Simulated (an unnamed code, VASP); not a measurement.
One calculation of Mg64O65, two programs

```
Mg O
1.0
     0.00000    8.50876    8.50876
     8.50876    0.00000    8.50876
     8.50876    8.50876    0.00000
Mg O
64 65
Direct
  0.00088 0.00055 0.00056
  0.00068 0.00141 0.24938
  0.00157 0.99964 0.50149
  0.00145 0.00252 0.75022
  0.00069 0.24934 0.00143
  0.00037 0.25054 0.25057
  0.00017 0.25025 0.50006
  0.00069 0.24839 0.74949
  0.00158 0.50146 0.99965
  0.00018 0.50003 0.25026
  0.99985 0.49970 0.49973
  0.99191 0.49178 0.75745
  0.00143 0.75022 0.00253
  0.00069 0.74947 0.24841
  0.99192 0.75741 0.49183
  0.99367 0.75901 0.75902
  0.25074 0.00031 0.00033
  0.25044 0.00150 0.24947
  0.25036 0.00250 0.50134
  0.25092 0.00060 0.75078
  0.25044 0.24944 0.00152
  0.25020 0.25025 0.25027
  0.24961 0.24837 0.50059
  0.24952 0.25121 0.74938
  0.25037 0.50130 0.00252
  0.24963 0.50056 0.24839
  0.25759 0.49177 0.49179
  0.25916 0.49350 0.75901
  0.25092 0.75076 0.00061
  0.24953 0.74937 0.25122
  0.25918 0.75901 0.49349
  0.25121 0.75109 0.75113
  0.50061 0.00048 0.00049
  0.50075 0.00060 0.25038
  0.50068 0.00054 0.50078
  0.50045 0.00031 0.75062
  0.50075 0.25036 0.00061
  0.50060 0.25021 0.25023
  0.50155 0.24934 0.50058
  0.50165 0.24944 0.75031
  0.50069 0.50075 0.00055
  0.50156 0.50054 0.24936
  0.49978 0.50144 0.50148
  0.50265 0.50132 0.75022
  0.50045 0.75059 0.00032
  0.50165 0.75029 0.24946
  0.50266 0.75020 0.50135
  0.50075 0.75077 0.75078
  0.75049 0.00061 0.00062
  0.75035 0.00045 0.25024
  0.74947 0.00141 0.50059
  0.74957 0.00152 0.75032
  0.75034 0.25022 0.00047
  0.75050 0.25036 0.25039
  0.75068 0.25055 0.50027
  0.75040 0.25027 0.75005
  0.74947 0.50056 0.00143
  0.75068 0.50023 0.25057
  0.75039 0.50003 0.50005
  0.74852 0.50057 0.74949
  0.74956 0.75030 0.00153
  0.75039 0.75004 0.25029
  0.74852 0.74946 0.50060
  0.75136 0.74937 0.74939
  0.12557 0.12542 0.12543
  0.12572 0.12546 0.37460
  0.12555 0.12539 0.62543
  0.12538 0.12537 0.87624
  0.12572 0.37457 0.12549
  0.12534 0.37424 0.37427
  0.12498 0.36712 0.62486
  0.12553 0.37658 0.87429
  0.12555 0.62541 0.12541
  0.12499 0.62484 0.36715
  0.10124 0.60104 0.60110
  0.12602 0.62587 0.88382
  0.12538 0.87623 0.12539
  0.12553 0.87428 0.37658
  0.12602 0.88381 0.62588
  0.12576 0.87653 0.87654
  0.37572 0.12533 0.12535
  0.37575 0.12541 0.37523
  0.37638 0.12536 0.62527
  0.37552 0.12586 0.87541
  0.37576 0.37520 0.12542
  0.37735 0.37348 0.37350
  0.37441 0.37657 0.62541
  0.37745 0.37370 0.87731
  0.37638 0.62524 0.12538
  0.37442 0.62539 0.37659
  0.38395 0.62587 0.62589
  0.37667 0.62563 0.87653
  0.37553 0.87538 0.12588
  0.37746 0.87730 0.37371
  0.37667 0.87652 0.62565
  0.37592 0.87578 0.87579
  0.62556 0.12542 0.12543
  0.62563 0.12548 0.37527
  0.62555 0.12541 0.62546
  0.62547 0.12535 0.87560
  0.62563 0.37524 0.12551
  0.62512 0.37543 0.37546
  0.62561 0.37459 0.62559
  0.62555 0.37522 0.87561
  0.62556 0.62543 0.12543
  0.62561 0.62557 0.37460
  0.62553 0.62540 0.62543
  0.62552 0.62525 0.87624
  0.62547 0.87558 0.12536
  0.62555 0.87559 0.37524
  0.62551 0.87623 0.62527
  0.62600 0.87538 0.87541
  0.87538 0.12548 0.12551
  0.87556 0.12498 0.37546
  0.87471 0.12548 0.62560
  0.87534 0.12542 0.87562
  0.87556 0.37544 0.12501
  0.87520 0.37505 0.37507
  0.87439 0.37425 0.62521
  0.87362 0.37348 0.87722
  0.87471 0.62558 0.12549
  0.87439 0.62519 0.37427
  0.86727 0.62484 0.62487
  0.87671 0.62539 0.87428
  0.87534 0.87561 0.12544
  0.87362 0.87718 0.37352
  0.87672 0.87427 0.62542
  0.87383 0.87731 0.87732
  0.14996 0.64979 0.64975
```

Alike in both runs: functional PBE; k mesh 1 × 1 × 1; occupations fermi-dirac, width 0.01 eV; no spin polarisation.

The unnamed code relaxed the structure, and its values are those at the end. VASP's run is a single point on that final structure, the one shown.

|  | VASP | unnamed code |
| --- | --- | --- |
| version | VASP 6.6.1 | unnamed code |
| potentials or method | VASP PAW PBE potentials, release 64 (Mg, O) | plane-wave PAW DFT |
| plane-wave cutoff (eV) | 520 | 420 |
| valence electrons in the cell | 518 | 1030 |

```csv
,VASP,unnamed code,unnamed code less VASP
rms of the force components (eV/Å),0.018,0.006,-0.0120
```

The functional is the same, so the differences come from potentials, cutoffs and numerics. VASP's potentials hold 518 valence electrons a cell and the unnamed code's 1030, so a difference there can come from the potentials and not from the codes.

Cost of the runs:

- unnamed code: 23 s of wall time on 1 NVIDIA H100 GPU, with 4 threads of an AMD EPYC 7R13 (Zen 3).

Each run was timed once on a shared host, so it is rough. The unnamed code's time covers its whole relaxation, of 10 steps. The unnamed code was a development build. These times show the scale of the cost.
